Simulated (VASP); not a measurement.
# TiMo17S35 (a cell with a defect) in VASP: notebook, part 2 of 2

VASP 6.6.1. The steps go on from the part before.

**3. Single point, PBE**

Input file INCAR:

```
PREC = Accurate
ENCUT = 400
EDIFF = 1E-6
ISMEAR = -1
SIGMA = 0.01
LREAL = Auto
LASPH = T
NELM = 120
ALGO = Normal
ISIF = 2
LWAVE = F
LCHARG = F
GGA = PE
NELECT = 458.0
NBANDS = 262
GGA_COMPAT = F
```

Input file KPOINTS:

```
regular mesh
0
Gamma
  1 1 1
```

Input file POSCAR:

```
TiMo17S35
1.0
    9.3669868000      0.0000000800      0.0000000000
   -4.6834934700      8.1120484800      0.0000000000
    0.0000000000      0.0000000000     12.0827026900
Mo S Ti
17 35 1
Direct
    0.2226162955      0.1113136817      0.2511779920
    0.0993719331      0.1975110228      0.7379019602
    0.2225349007      0.4445763596      0.2515603568
    0.0993566463      0.5684755217      0.7378720001
    0.2225951513      0.7779120154      0.2511770816
    0.1143150135      0.8904575717      0.7445884609
    0.5559937289      0.1113232937      0.2512900531
    0.4413185139      0.2236838166      0.7505546758
    0.5554804239      0.4441075475      0.2511984345
    0.5554707787      0.7779695808      0.2511976068
    0.4413041654      0.8842558057      0.7505444132
    0.8889243467      0.1111419552      0.2509774574
    0.7880885209      0.2273733868      0.7453410244
    0.8889119561      0.4444091943      0.2509777885
    0.7759824910      0.5492871436      0.7485447778
    0.8891592985      0.7778739173      0.2510926634
    0.7759838055      0.8932949496      0.7485517299
    0.2289226832      0.1096392587      0.6126781557
    0.1110228954      0.2219351864      0.3798199888
    0.2184982186      0.1082362839      0.8763785116
    0.1116370140      0.2227502702      0.1220497630
    0.1110161950      0.5556993406      0.3798179197
    0.2231310375      0.4448887345      0.8139755030
    0.1116292596      0.5554970489      0.1220506734
    0.2289169724      0.7859114744      0.6126574650
    0.1110828133      0.8888551405      0.3795519196
    0.2184867284      0.7768449607      0.8763665938
    0.1116184799      0.8891230136      0.1222649467
    0.5555600017      0.1110942517      0.6236832266
    0.4446773456      0.2224345637      0.3798496179
    0.5609708331      0.1137895018      0.8747239149
    0.4446515530      0.2219730280      0.1222829890
    0.5495641947      0.4466570885      0.6244419973
    0.4449181248      0.5557614671      0.3799836939
    0.5651061101      0.4388310750      0.8890485246
    0.4439285296      0.5552657847      0.1222340761
    0.5495699298      0.7695290495      0.6244484528
    0.4446781287      0.8888685740      0.3798343895
    0.5650836602      0.7928870212      0.8890400828
    0.4446525492      0.8893050852      0.1222966449
    0.8813318274      0.1046523491      0.6119381723
    0.7783763133      0.2224996488      0.3794846333
    0.8955643808      0.1144928967      0.8767033562
    0.7779425457      0.2222835505      0.1218865545
    0.8813194631      0.4432955422      0.6119063913
    0.7778097572      0.5556180968      0.3795424846
    0.8955907014      0.4477132918      0.8767030251
    0.7778730310      0.5554717713      0.1223812286
    0.8840057693      0.7753095836      0.6227736619
    0.7778168639      0.8888122347      0.3795294908
    0.8918521498      0.7792220355      0.8757246844
    0.7778801582      0.8890208134      0.1223935603
    0.4837198570      0.5751637176      0.7667666943
```

Potentials or basis: VASP PAW PBE potentials, release 64 (Mo_sv, S, Ti_sv).

Started as:

```bash
$ cat potpaw_PBE.64/Mo_sv/POTCAR potpaw_PBE.64/S/POTCAR potpaw_PBE.64/Ti_sv/POTCAR > POTCAR
$ mpirun -np 1 vasp_gam > vasp.out
```

Run time: 12 min. Hardware: 1 thread of Intel Xeon 8259CL, shared host; peak memory 0.69 GiB.

It converged, with:

| Quantity | Value |
| --- | --- |
| Free energy | -396.1712 eV |
| Largest force | 1.981 eV/Å |

Forces in eV/Å, atoms in the order of the input:
```
Mo  -0.011  0.008 -0.010
Mo  -0.051  0.372  0.105
Mo   0.006  0.003 -0.001
Mo   0.298 -0.229  0.106
Mo   0.004 -0.011 -0.011
Mo  -0.028 -0.014 -0.173
Mo   0.011  0.002 -0.007
Mo   0.005  0.012 -0.058
Mo   0.000  0.008  0.001
Mo   0.007  0.000  0.001
Mo   0.016 -0.003 -0.058
Mo   0.000  0.001 -0.005
Mo  -0.035 -0.025 -0.026
Mo   0.005 -0.003 -0.005
Mo   0.037  0.000 -0.100
Mo  -0.011 -0.002 -0.005
Mo   0.016  0.035 -0.099
S   -0.095  0.016  0.100
S    0.002 -0.003 -0.021
S   -0.019 -0.035 -0.090
S   -0.001  0.007  0.001
S   -0.002  0.004 -0.020
S   -0.061 -0.036  1.980
S    0.006 -0.004  0.002
S   -0.033 -0.090  0.100
S    0.003  0.001 -0.018
S   -0.040  0.003 -0.091
S    0.001  0.000  0.007
S   -0.005 -0.002 -0.044
S   -0.006 -0.005 -0.021
S   -0.051 -0.029 -0.029
S    0.001  0.003  0.002
S    0.106 -0.045 -0.151
S    0.005  0.003 -0.019
S   -0.085  0.119 -0.201
S    0.001  0.001  0.005
S    0.014  0.113 -0.152
S   -0.006 -0.003 -0.019
S    0.062 -0.132 -0.201
S    0.003 -0.001  0.002
S    0.081  0.104  0.051
S    0.003  0.002 -0.018
S   -0.018 -0.106 -0.070
S    0.000  0.000  0.002
S    0.130  0.018  0.052
S    0.005  0.002 -0.017
S   -0.101  0.037 -0.070
S    0.002 -0.003  0.005
S   -0.010 -0.006 -0.091
S    0.005  0.003 -0.018
S   -0.026 -0.014 -0.113
S   -0.001  0.003  0.005
Ti  -0.140 -0.079 -0.494
```

Levels at points of the mesh, in eV from the Fermi level:
```tsv
k point	band 227	band 228	band 229	band 230	band 231	band 232
(0.00, 0.00, 0.00)	-0.42	-0.32	-0.15	0.15	0.55	0.65
```

Caveat: the k points lie up to 0.77 Å⁻¹ apart; the cell carries a net charge on a neutralising background, which shifts energy and pressure; the cell is charged against a uniform background, so pressure and absolute levels hang on convention.

**4. Single point, PBE**

Input file INCAR:

```
PREC = Accurate ; ENCUT = 400
EDIFF = 1E-6 ; ISMEAR = -1
SIGMA = 0.01 ; LREAL = Auto
LASPH = T ; NELM = 120
ALGO = Normal ; ISIF = 2
LWAVE = F ; LCHARG = F
GGA = PE ; NBANDS = 262
NELECT = 458.0 ; GGA_COMPAT = F
```

Input file KPOINTS:

```
Automatic mesh
0
Gamma
  1 1 1
```

Input file POSCAR:

```
TiMo17S35
1.0
    9.3669868000      0.0000000800      0.0000000000
   -4.6834934700      8.1120484800      0.0000000000
    0.0000000000      0.0000000000     12.0827026900
Mo S Ti
17 35 1
Direct
    0.2226103285      0.1112891503      0.2500638373
    0.0926543458      0.1793945138      0.7332170813
    0.2222640830      0.4444389097      0.2501694428
    0.0926581851      0.5798810256      0.7331468155
    0.2225960939      0.7779292737      0.2500622648
    0.1155178470      0.8910686380      0.7492203717
    0.5561358760      0.1113870261      0.2500832039
    0.4408097321      0.2230228245      0.7511466791
    0.5554351398      0.4441455157      0.2498019754
    0.5554277212      0.7778885902      0.2498004857
    0.4408059545      0.8844100208      0.7511330232
    0.8888846120      0.1111081783      0.2497413929
    0.7903715845      0.2285063928      0.7446286010
    0.8888758056      0.4443962506      0.2497416412
    0.7744126531      0.5498207942      0.7506589571
    0.8891296977      0.7778623296      0.2498063618
    0.7744176508      0.8911981919      0.7506706267
    0.2324212905      0.1088358857      0.6084122227
    0.1110139470      0.2221203430      0.3787447326
    0.2201168311      0.1099630980      0.8774881971
    0.1115290097      0.2224001737      0.1210113364
    0.1110090436      0.5555033358      0.3787426636
    0.2258484508      0.4462353733      0.7458428988
    0.1115224629      0.5557363226      0.1210119158
    0.2324137448      0.7902371389      0.6083856558
    0.1110151476      0.8888171722      0.3782342508
    0.2200924320      0.7767088668      0.8774540160
    0.1116212259      0.8891201783      0.1211954012
    0.5559351376      0.1112853255      0.6242576014
    0.4450689662      0.2226223091      0.3786357339
    0.5638961951      0.1152490591      0.8739142451
    0.4445168010      0.2217543410      0.1213673826
    0.5461732242      0.4485596906      0.6285805581
    0.4446078701      0.5556066357      0.3787770930
    0.5658946787      0.4326857715      0.8940833253
    0.4437342639      0.5551682754      0.1211205007
    0.5461918270      0.7642488789      0.6285838686
    0.4450686687      0.8890656882      0.3786245609
    0.5658666036      0.7998273150      0.8940796838
    0.4445168763      0.8893826242      0.1213755761
    0.8751862319      0.0994302403      0.6092604601
    0.7782185196      0.2224182883      0.3782973990
    0.8990812201      0.1196743252      0.8770527813
    0.7779599948      0.2222898374      0.1208375342
    0.8751539881      0.4423633486      0.6092276860
    0.7776047959      0.5554780582      0.3782839086
    0.8991237722      0.4460585926      0.8770272903
    0.7780034865      0.5556199459      0.1212938891
    0.8847538254      0.7756849512      0.6247527721
    0.7776081140      0.8887423387      0.3782749702
    0.8934266507      0.7800050683      0.8778265320
    0.7780070851      0.8889983776      0.1213013378
    0.4919588505      0.5792938704      0.7819176920
```

Started as:

```bash
$ cat potpaw_PBE.64/Mo_sv/POTCAR potpaw_PBE.64/S/POTCAR potpaw_PBE.64/Ti_sv/POTCAR > POTCAR
$ mpirun -np 1 vasp_gam > vasp.out
```

Wall time 14 min (1 thread of Intel Xeon 8259CL, shared host); peak memory 0.71 GiB.

The run converged. Its results:

| Item | Value |
| --- | --- |
| Free energy | -394.6095 eV |
| Largest force | 0.025 eV/Å |

Forces in eV/Å, atoms in the order of the input:
```
Mo  -0.010  0.005 -0.003
Mo   0.005  0.020 -0.001
Mo   0.004  0.002 -0.003
Mo   0.019 -0.007  0.000
Mo   0.003 -0.009 -0.003
Mo  -0.005 -0.002 -0.008
Mo   0.008  0.002 -0.002
Mo  -0.008  0.011 -0.008
Mo  -0.004  0.007  0.001
Mo   0.004 -0.004  0.001
Mo   0.006 -0.013 -0.008
Mo   0.003 -0.001 -0.001
Mo   0.007  0.001  0.011
Mo   0.003  0.001 -0.001
Mo  -0.009  0.000 -0.001
Mo  -0.009 -0.003 -0.001
Mo  -0.005 -0.006 -0.001
S    0.001 -0.005  0.013
S   -0.001  0.000 -0.010
S    0.004 -0.005 -0.010
S    0.000  0.000  0.014
S    0.000 -0.001 -0.009
S   -0.006 -0.003 -0.005
S    0.000  0.000  0.014
S   -0.004  0.005  0.011
S    0.000  0.000 -0.014
S   -0.001  0.009 -0.009
S    0.000  0.000  0.017
S   -0.003 -0.001  0.010
S    0.001  0.001 -0.014
S   -0.006 -0.003 -0.010
S   -0.001 -0.001  0.016
S    0.005  0.000  0.025
S   -0.001  0.000 -0.012
S    0.002 -0.002 -0.014
S   -0.002 -0.001  0.012
S    0.003  0.005  0.023
S    0.002  0.000 -0.014
S    0.000  0.003 -0.013
S   -0.001  0.000  0.015
S    0.002 -0.007  0.015
S   -0.001 -0.001 -0.014
S   -0.011 -0.003 -0.016
S    0.000  0.000  0.014
S   -0.004  0.004  0.015
S    0.001 -0.002 -0.014
S   -0.008 -0.008 -0.016
S    0.002  0.000  0.014
S    0.009  0.005  0.000
S   -0.001  0.002 -0.013
S   -0.004 -0.002 -0.005
S    0.001  0.002  0.014
Ti   0.010  0.003  0.003
```

Levels at points of the mesh, in eV from the Fermi level:
| k point | band 225 | band 226 | band 227 | band 228 | band 229 | band 230 | band 231 | band 232 | band 233 | band 234 |
| --- | --- | --- | --- | --- | --- | --- | --- | --- | --- | --- |
| (0.00, 0.00, 0.00) | -0.63 | -0.44 | -0.42 | -0.29 | -0.16 | 0.16 | 0.21 | 0.88 | 0.89 | 1.37 |

Caveat: the k points lie up to 0.77 Å⁻¹ apart; the cell carries a net charge on a neutralising background, which shifts energy and pressure; the cell is charged against a uniform background, so pressure and absolute levels hang on convention.
